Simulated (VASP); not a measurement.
# Ti (Fm-3m) in VASP: further runs, part 2 of 2

VASP 6.6.1.

### 3 Single point, PBE, collinear spin (18.42 Å³/atom)

INCAR

```
PREC = Accurate ; ENCUT = 520
EDIFF = 1E-6 ; ISMEAR = 0
SIGMA = 0.15 ; LREAL = False
LASPH = True ; NELM = 150
ALGO = Normal ; ISIF = 2
LWAVE = False ; LCHARG = False
ISPIN = 2 ; MAGMOM = 0.875
LORBIT = 11 ; NUPDOWN = 0.875
LMAXMIX = 4 ; GGA = PE
NBANDS = 16
```

KPOINTS

```
Automatic mesh
0
Gamma
  20 20 20
```

POSCAR

```
Ti
1.0
    0.0000000000      2.0962897449      2.0962897449
    2.0962897449      0.0000000000      2.0962897449
    2.0962897449      2.0962897449      0.0000000000
Ti
1
Direct
    0.0000000000      0.0000000000      0.0000000000
```

Potentials or basis: VASP PAW PBE potentials, release 64 (Ti_sv).

Started as:

```
> cat potpaw_PBE.64/Ti_sv/POTCAR > POTCAR
> mpirun -np 1 vasp_std > vasp.out
```

OUTCAR:

```text
PREC = Accurate
   ENCUT = 520
   EDIFF = 1E-6
   ISMEAR = 0
   LREAL = False
   LASPH = True
   NELM = 150
   ISIF = 2
   ISPIN = 2
   LORBIT = 11
   NUPDOWN = 0.875
   GGA = PE

 ion  position               nearest neighbor table
   1  0.000  0.000  0.000-

  LATTYP: Found a face centered cubic cell.
 ALAT       =     4.1925794898

  Lattice vectors:

 A1 = (   0.0000000000,   2.0962897449,   2.0962897449)
 A2 = (   2.0962897449,   0.0000000000,   2.0962897449)
 A3 = (   2.0962897449,   2.0962897449,   0.0000000000)

Analysis of symmetry for initial positions (statically):
=====================================================================
 Subroutine PRICEL returns:
 Original cell was already a primitive cell.

 Routine SETGRP: Setting up the symmetry group for a
 face centered cubic supercell.

 Subroutine GETGRP returns: Found 48 space group operations
 (whereof 48 operations were pure point group operations)
 out of a pool of 48 trial point group operations.

The static configuration has the point symmetry O_h .

Analysis of symmetry for dynamics (positions and initial velocities):
=====================================================================
 Subroutine PRICEL returns:
 Original cell was already a primitive cell.

 Routine SETGRP: Setting up the symmetry group for a
 face centered cubic supercell.

 Subroutine GETGRP returns: Found 48 space group operations
 (whereof 48 operations were pure point group operations)
 out of a pool of 48 trial point group operations.

The dynamic configuration has the point symmetry O_h .

Analysis of structural, dynamic, and magnetic symmetry:
=====================================================================
 Subroutine PRICEL returns:
 Original cell was already a primitive cell.

 Routine SETGRP: Setting up the symmetry group for a
 face centered cubic supercell.

 Subroutine GETGRP returns: Found 48 space group operations
 (whereof 48 operations were pure point group operations)
 out of a pool of 48 trial point group operations.

The overall configuration has the point symmetry O_h .

 Subroutine INISYM returns: Found 48 space group operations
 (whereof 48 operations are pure point group operations),
 and found     1 'primitive' translations

----------------------------------------------------------------------------------------

                                     Primitive cell

  volume of cell :      18.4240

  direct lattice vectors                    reciprocal lattice vectors
     0.000000000  2.096289745  2.096289745    -0.238516646  0.238516646  0.238516646
     2.096289745  0.000000000  2.096289745     0.238516646 -0.238516646  0.238516646
     2.096289745  2.096289745  0.000000000     0.238516646  0.238516646 -0.238516646

  length of vectors
     2.964601388  2.964601388  2.964601388     0.413122950  0.413122950  0.413122950

  position of ions in fractional coordinates (direct lattice)
     0.000000000  0.000000000  0.000000000

  ion indices of the primitive-cell ions
   primitive index   ion index
                 1           1

----------------------------------------------------------------------------------------

 KPOINTS: Automatic mesh

Automatic generation of k-mesh.
[... 49 lines left out ...]
   number of dos      NEDOS =    301   number of ions     NIONS =      1
   total plane-waves  NPLWV =  13824
   dimension x,y,z NGX =    24 NGY =   24 NGZ =   24
   dimension x,y,z NGXF=    48 NGYF=   48 NGZF=   48
   ions per type =               1
   NGX,Y,Z   is equivalent  to a cutoff of  13.46, 13.46, 13.46 a.u.
   NGXF,Y,Z  is equivalent  to a cutoff of  26.92, 26.92, 26.92 a.u.
 SYSTEM =  unknown system
   PREC   = accura    normal or accurate (medium, high low for compatibility)
   ISTART =      0    job   : 0-new  1-cont  2-samecut
   ICHARG =      2    charge: 1-file 2-atom 10-const
   ISPIN  =      2    spin polarized calculation?
   LNONCOLLINEAR =      F non collinear calculations
   LSORBIT =      F    spin-orbit coupling
   LASPH  =      T    aspherical Exc in radial PAW
   ENCUT  =  520.0 eV  38.22 Ry    6.18 a.u.   5.51  5.51  5.51*2*pi/ulx,y,z
   NELM   =    150;   NELMIN=  2; NELMDL= -5     # of ELM steps
   EDIFF  = 0.1E-05   stopping-criterion for ELM
   LREAL  =      F    real-space projection
   EDIFFG = 0.1E-04   stopping-criterion for IOM
   NSW    =      0    number of steps for IOM
   IBRION =     -1    ionic relax: 0-MD 1-quasi-New 2-CG
   NFREE  =      0    steps in history (QN), initial steepest desc. (CG)
   ISIF   =      2    stress and relaxation
   ISYM   =      2    0-nonsym 1-usesym 2-fastsym
   POTIM  = 0.5000    time-step for ionic-motion
   TEBEG  =    0.0;   TEEND  =   0.0 temperature during run
   PSTRESS=    0.0 pullay stress
   NELECT =      12.0000    total number of electrons
   NUPDOWN=       0.8750    fix difference up-down
   EMIN   =  10.00;   EMAX   =-10.00  energy-range for DOS
   EFERMI =   0.00;   METHOD = LEGACY
   ISMEAR =     0;   SIGMA  =   0.15  broadening in eV -4-tet -1-fermi 0-gaus
   EFERMI_NEDOS =   21; number of points for ismear=-14 and -15
   IALGO  =     38    algorithm
   IMIX   =      4    mixing-type and parameters
     AMIX     =   0.40;   BMIX     =  1.00
     AMIX_MAG =   1.60;   BMIX_MAG =  1.00
  volume/ion in A,a.u.               =      18.42       124.33
  Fermi-wavevector in a.u.,A,eV,Ry     =   1.419081  2.681675 27.399299  2.013792
  Thomas-Fermi vector in A             =   2.540139
   LORBIT       =     11    0 simple, 1 ext, 2 COOP (PROOUT), +10 PAW based schemes
   GGA     = PE    functional components
   LHFCALC =     F    Hartree Fock is set to
   AEXX    =    0.0000 exact exchange contribution
   IVDW    =     0    specifies the selected vdW correction
   LEPSILON=     F    determine dielectric tensor
   LRPA    =     F    only Hartree local field effects (RPA)
 spin polarized calculation
 Gauss-broadening in eV      SIGMA  =   0.15
  energy-cutoff  :      520.00
  volume of cell :       18.42
 maximum number of plane-waves:       531
 NGX is ok and might be reduce to    24

 number of electron      11.9999997 magnetization       0.8750000

 Free energy of the ion-electron system (eV)
  ---------------------------------------------------
  ext. energy  EPLUGINS =         0.00000000
  ---------------------------------------------------
  free energy    TOTEN  =        -7.69663598 eV

  energy without entropy =       -7.67888930  energy(sigma->0) =       -7.68776264

 E-fermi :   7.4447     XC(G=0): -11.2040

 val. band max:        7.8093834910   @ k =   0.1500   0.0500   0.0000
 cond. band min:       7.4453837022   @ k =   0.4000   0.2500   0.1000
 fundamental gap:     -0.3639997888
 Fermi energy:         7.8115585839

 spin component 1

 k-point     1 :       0.0000    0.0000    0.0000
  band No.  band energies     occupation
      1     -49.4040      1.00000
      2     -25.3267      1.00000
      3     -25.3267      1.00000
      4     -25.3267      1.00000
      5       1.3567      1.00000
      6       8.1647      0.00044
[... 435 lines left out ...]
      5       4.3881      1.00000
      6       7.3156      1.00000
[... 8 lines left out ...]
     15      28.5817      0.00000
     16      29.0856      0.00000

 [... further k-points ...]

 spin component 2

 k-point     1 :       0.0000    0.0000    0.0000
  band No.  band energies     occupation
      1     -48.8807      1.00000
      2     -24.8049      1.00000
      3     -24.8049      1.00000
      4     -24.8049      1.00000
      5       1.9913      1.00000
      6       8.8189      0.00000
[... 435 lines left out ...]
      5       5.0554      1.00000
      6       7.9445      0.00000
[... 8 lines left out ...]
     15      29.1169      0.00000
     16      29.6847      0.00000

 [... further k-points ...]
[... 5 lines left out ...]
  --------------------------------------------------------------------------------------
  -------------------------------------------------------------------------------------
  Total       -0.4615349     -0.4615349     -0.4615349      0.0000000     -0.0000000      0.0000000
  in kB      -40.1357322    -40.1357322    -40.1357322      0.0000000     -0.0000000      0.0000000
  external PRESSURE =     -40.1357322 kB  Pullay stress =       0.0000000 kB

 VOLUME and BASIS-vectors are now :
 -----------------------------------------------------------------------------
  energy-cutoff  :      520.00
  volume of cell :       18.42
      direct lattice vectors                 reciprocal lattice vectors
     0.000000000  2.096289745  2.096289745    -0.238516646  0.238516646  0.238516646
     2.096289745  0.000000000  2.096289745     0.238516646 -0.238516646  0.238516646
     2.096289745  2.096289745  0.000000000     0.238516646  0.238516646 -0.238516646

 POSITION                                       TOTAL-FORCE (eV/Angst)
 -----------------------------------------------------------------------------------
      0.00000      0.00000      0.00000        -0.000000     -0.000000     -0.000000
 -----------------------------------------------------------------------------------
    total drift:                               -0.000000      0.000000     -0.000000

  FREE ENERGIE OF THE ION-ELECTRON SYSTEM (eV)
  ---------------------------------------------------
  free  energy   TOTEN  =        -7.6966359790 eV

  energy  without entropy=       -7.6788893036  energy(sigma->0) =       -7.68776264

 total charge

# of ion       s       p       d       tot
------------------------------------------
    1        2.237   6.108   1.854  10.198

 magnetization (x)

# of ion       s       p       d       tot
------------------------------------------
    1        0.005   0.055   0.527   0.587
```

stdout:

```text
POSCAR found type information on POSCAR Ti
 POSCAR found :  1 types and       1 ions
 scaLAPACK will be used
 LDA part: xc-table for (Slater+PW92), standard interpolation
 POSCAR, INCAR and KPOINTS ok, starting setup
 FFT: planning ... GRIDC
 FFT: planning ... GRID_SOFT
 FFT: planning ... GRID
 WAVECAR not read
 entering main loop
```

Wall time 74 s (1 thread of Intel Xeon 6975P-C (Granite Rapids), shared host); peak memory 0.23 GiB.

What came out:

```
Free energy                                           : -7.6966 eV
Pressure                                              : -4.0 GPa
Net moment                                            : 0.88 μB per cell
Site moments                                          : Ti +0.59 μB
Valence electrons inside the program's atomic spheres : Ti 10.20
```

Caveat: the cell stands under tension; the total moment is fixed, so each spin has its own Fermi level and the state may be an excited one.

### 4 Single point, PBE, collinear spin (18.42 Å³/atom)

INCAR

```
SYSTEM = Ti
PREC = Accurate ; ENCUT = 520
EDIFF = 1E-7 ; ISMEAR = 0
SIGMA = 0.15 ; LREAL = .False.
LASPH = .True. ; NELM = 150
ALGO = Normal ; ISIF = 2
LWAVE = .False. ; LCHARG = .True.
ISPIN = 2 ; MAGMOM = 0.625
LORBIT = 11 ; NUPDOWN = 0.625
LMAXMIX = 4 ; GGA = PE
LELF = .True. ; LVHAR = .True.
NBANDS = 16
```

KPOINTS

```
regular mesh
0
Gamma
  20 20 20
  0 0 0
```

POSCAR is that of step 3.

Started as:

```
> cat potpaw_PBE.64/Ti_sv/POTCAR > POTCAR
> mpirun -np 1 vasp_std > vasp.out
```

Run time: 75 s. Hardware: 1 thread of Intel Xeon 6975P-C (Granite Rapids), shared host; peak memory 0.23 GiB.

Results (log left out):

| Property | Result |
| --- | --- |
| Free energy | -7.7336 eV |
| Pressure | -4.9 GPa |
| Net moment | 0.62 μB per cell |
| Site moments | Ti +0.42 μB |
| Valence electrons inside the program's atomic spheres | Ti 10.19 |

Caveat: the cell stands under tension; the total moment is fixed, so each spin has its own Fermi level and the state may be an excited one.

### 5 Single point, PBE, collinear spin (18.42 Å³/atom)

INCAR

```
SYSTEM = Ti
PREC     = Accurate       ! precision mode
ENCUT    = 520            ! plane-wave cutoff, eV
EDIFF    = 1E-6           ! SCF threshold, eV
ISMEAR   = 0              ! smearing method
SIGMA    = 0.15           ! smearing width, eV
LREAL    = .False.        ! projectors in reciprocal space
LASPH    = .True.         ! aspherical terms in the spheres
NELM     = 150            ! most SCF steps
ALGO     = Normal         ! electronic algorithm
ISIF     = 2              ! what is computed and relaxed
LWAVE    = .False.        ! write WAVECAR
LCHARG   = .False.        ! write CHGCAR
ISPIN    = 2              ! spin polarisation
MAGMOM   = 0.375          ! initial moments
LORBIT   = 11             ! projections on sites
NUPDOWN  = 0.375          ! fixed moment
LMAXMIX  = 4              ! l up to which the mixer works
GGA      = PE             ! functional
NBANDS   = 16             ! bands
```

KPOINTS is that of step 4.

POSCAR is that of step 4.

Potentials or basis: VASP PAW PBE potentials, release 64 (Ti_sv).

Started as:

```
> cat potpaw_PBE.64/Ti_sv/POTCAR > POTCAR
> mpirun -np 1 vasp_std > vasp.out
```

OUTCAR:

```text
SYSTEM = Ti
   PREC = Accurate
   ENCUT = 520
   EDIFF = 1E-6
   ISMEAR = 0
   LREAL = .False.
   LASPH = .True.
   NELM = 150
   ISIF = 2
   ISPIN = 2
   LORBIT = 11
   NUPDOWN = 0.375
   GGA = PE

 ion  position               nearest neighbor table
   1  0.000  0.000  0.000-

  LATTYP: Found a face centered cubic cell.
 ALAT       =     4.1925794898

  Lattice vectors:

 A1 = (   0.0000000000,   2.0962897449,   2.0962897449)
 A2 = (   2.0962897449,   0.0000000000,   2.0962897449)
 A3 = (   2.0962897449,   2.0962897449,   0.0000000000)

Analysis of symmetry for initial positions (statically):
=====================================================================
 Subroutine PRICEL returns:
 Original cell was already a primitive cell.

 Routine SETGRP: Setting up the symmetry group for a
 face centered cubic supercell.

 Subroutine GETGRP returns: Found 48 space group operations
 (whereof 48 operations were pure point group operations)
 out of a pool of 48 trial point group operations.

The static configuration has the point symmetry O_h .

Analysis of symmetry for dynamics (positions and initial velocities):
=====================================================================
 Subroutine PRICEL returns:
[... 186 lines left out ...]
      6       8.3083      0.00000
[... 435 lines left out ...]
      5       4.5556      1.00000
      6       7.4680      0.97787
[... 8 lines left out ...]
     15      28.7158      0.00000
     16      29.2369      0.00000

 [... further k-points ...]

 spin component 2

 k-point     1 :       0.0000    0.0000    0.0000
  band No.  band energies     occupation
      1     -49.0863      1.00000
      2     -25.0075      1.00000
      3     -25.0075      1.00000
      4     -25.0075      1.00000
      5       1.7985      1.00000
      6       8.5945      0.00000
[... 435 lines left out ...]
      5       4.8468      1.00000
      6       7.7414      0.03708
[... 8 lines left out ...]
     15      28.9417      0.00000
     16      29.4939      0.00000

 [... further k-points ...]
[... 5 lines left out ...]
  --------------------------------------------------------------------------------------
  -------------------------------------------------------------------------------------
  Total       -0.6308302     -0.6308302     -0.6308302      0.0000000      0.0000000     -0.0000000
  in kB      -54.8578906    -54.8578906    -54.8578906      0.0000000      0.0000000     -0.0000000
  external PRESSURE =     -54.8578906 kB  Pullay stress =       0.0000000 kB

 VOLUME and BASIS-vectors are now :
 -----------------------------------------------------------------------------
  energy-cutoff  :      520.00
  volume of cell :       18.42
      direct lattice vectors                 reciprocal lattice vectors
     0.000000000  2.096289745  2.096289745    -0.238516646  0.238516646  0.238516646
     2.096289745  0.000000000  2.096289745     0.238516646 -0.238516646  0.238516646
     2.096289745  2.096289745  0.000000000     0.238516646  0.238516646 -0.238516646

 POSITION                                       TOTAL-FORCE (eV/Angst)
 -----------------------------------------------------------------------------------
      0.00000      0.00000      0.00000         0.000000      0.000000      0.000000
 -----------------------------------------------------------------------------------
    total drift:                                0.000000      0.000000     -0.000000

  FREE ENERGIE OF THE ION-ELECTRON SYSTEM (eV)
  ---------------------------------------------------
  free  energy   TOTEN  =        -7.7558224374 eV

  energy  without entropy=       -7.7352905449  energy(sigma->0) =       -7.74555649

 total charge

# of ion       s       p       d       tot
------------------------------------------
    1        2.236   6.108   1.847  10.191

 magnetization (x)

# of ion       s       p       d       tot
------------------------------------------
    1        0.002   0.025   0.222   0.249
```

Wall time 70 s (1 thread of Intel Xeon 6975P-C (Granite Rapids), shared host); peak memory 0.23 GiB.

What came out:

```
Free energy                                           : -7.7558 eV
Pressure                                              : -5.5 GPa
Net moment                                            : 0.38 μB per cell
Site moments                                          : Ti +0.25 μB
Valence electrons inside the program's atomic spheres : Ti 10.19
```

Caveat: the cell stands under tension; the total moment is fixed, so each spin has its own Fermi level and the state may be an excited one.

### 6 Single point, PBE, collinear spin (19.47 Å³/atom)

This run uses another cell than the first one, of 19.47 Å³/atom.

INCAR

```
SYSTEM = Ti
PREC     = Accurate       ! precision mode
ENCUT    = 520            ! plane-wave cutoff, eV
EDIFF    = 1E-6           ! SCF threshold, eV
ISMEAR   = 0              ! smearing method
SIGMA    = 0.15           ! smearing width, eV
LREAL    = .FALSE.        ! projectors in reciprocal space
LASPH    = .TRUE.         ! aspherical terms in the spheres
NELM     = 150            ! most SCF steps
ALGO     = Fast           ! electronic algorithm
ISIF     = 2              ! what is computed and relaxed
LWAVE    = .FALSE.        ! write WAVECAR
LCHARG   = .TRUE.         ! write CHGCAR
ISPIN    = 2              ! spin polarisation
MAGMOM   = 0.25           ! initial moments
LORBIT   = 11             ! projections on sites
NUPDOWN  = 0.25           ! fixed moment
LMAXMIX  = 4              ! l up to which the mixer works
GGA      = PE             ! functional
LELF     = .TRUE.         ! ELF
LVHAR    = .TRUE.       
NBANDS   = 16             ! bands
```

KPOINTS

```
regular mesh
0
G
  20 20 20
  0 0 0
```

POSCAR

```
Ti
1.0
    0.0000000000      2.1351235515      2.1351235515
    2.1351235515      0.0000000000      2.1351235515
    2.1351235515      2.1351235515      0.0000000000
Ti
1
Direct
    0.0000000000      0.0000000000      0.0000000000
```

Potentials or basis: VASP PAW PBE potentials, release 64 (Ti_sv).

Started as:

```
> cat potpaw_PBE.64/Ti_sv/POTCAR > POTCAR
> mpirun -np 1 vasp_std > vasp.out
```

Wall time 1.7 min (1 thread of Intel Xeon 6975P-C (Granite Rapids), shared host); peak memory 0.23 GiB.

It converged, with:

```yaml
Free_energy: -7.7116 eV
Pressure: -10.0 GPa
Net_moment: 0.25 μB per cell
Site_moments: Ti +0.16 μB
Valence_electrons_inside_the_program's_atomic_spheres: Ti 10.14
```

Caveat: the cell stands under tension; the total moment is fixed, so each spin has its own Fermi level and the state may be an excited one.

### 7 The runs side by side

```csv
fixed moment (μB),cell,pressure (GPa),moment (μB)
0.125,"a = 2.965 Å, angles 60.0°, 1 atom",-5.7,0.12
0.875,"a = 2.965 Å, angles 60.0°, 1 atom",-4.0,0.88
0.625,"a = 2.965 Å, angles 60.0°, 1 atom",-4.9,0.62
0.375,"a = 2.965 Å, angles 60.0°, 1 atom",-5.5,0.38
0.25,"a = 3.020 Å, angles 60.0°, 1 atom",-10.0,0.25
```

Alike in all rows: task single point; level PBE; potentials or basis VASP PAW PBE potentials, release 64 (Ti_sv); spin collinear; k mesh 20 × 20 × 20; cutoff (eV) 520; smearing gaussian 0.15 eV.

Caveats: the cell stands under tension; the total moment is fixed, so each spin has its own Fermi level and the state may be an excited one.

Absolute energies hang on the potentials; compare differences alone.
